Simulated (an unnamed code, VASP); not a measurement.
**SiC: VASP beside the unnamed code**

```
Si C
1.0
     3.07313    0.00000    0.00000
    -1.53656    2.66141    0.00000
     0.00000    0.00000   15.07871
Si C
6 6
Cartesian
  0.0000 0.0000 1.8853
  0.0000 0.0000 9.4246
  0.0000 1.7743 4.4003
  1.5366 0.8871 11.9396
  0.0000 1.7743 14.4501
  1.5366 0.8871 6.9108
  0.0000 0.0000 -0.0046
  0.0000 0.0000 7.5347
  0.0000 1.7743 2.5155
  1.5366 0.8871 10.0549
  0.0000 1.7743 12.5654
  1.5366 0.8871 5.0260
```

Alike in both runs: functional PBE; dispersion D3(BJ); k mesh 12 × 12 × 2; occupations gaussian, width 0.02 eV; no spin polarisation.

The unnamed code relaxed the structure, and its values are those at the end. VASP's run is a single point on that final structure, the one shown.

|  | VASP | unnamed code |
| --- | --- | --- |
| version | VASP 6.6.1 | unnamed code |
| potentials or method | VASP PAW PBE potentials, release 64 (Si, C) | scalar-relativistic, plane waves, PAW |
| plane-wave cutoff (eV) | 600 | 420 |
| valence electrons in the cell | 48 | 48 |

```csv
,VASP,unnamed code,unnamed code less VASP
gap on the k mesh at the Fermi level (eV),2.02,2.03,+0.001
least direct gap on the mesh (eV),3.12,3.13,+0.002
pressure (GPa),-0.2,0.0,+0.20
```

Cost of the runs:

- unnamed code: 61 s of wall time on 2 threads of an Arm Neoverse V2, started by `dft run input.yaml --threads 2 --pin off --max-ram 5120MiB --backend cpu --events-out ev --progress --plain --runs-dir out`.

Each time is that of a single run on a shared host, so it is rough. The unnamed code's time covers its whole relaxation, of 8 steps. The unnamed code was a development build. These times show the scale of the cost.
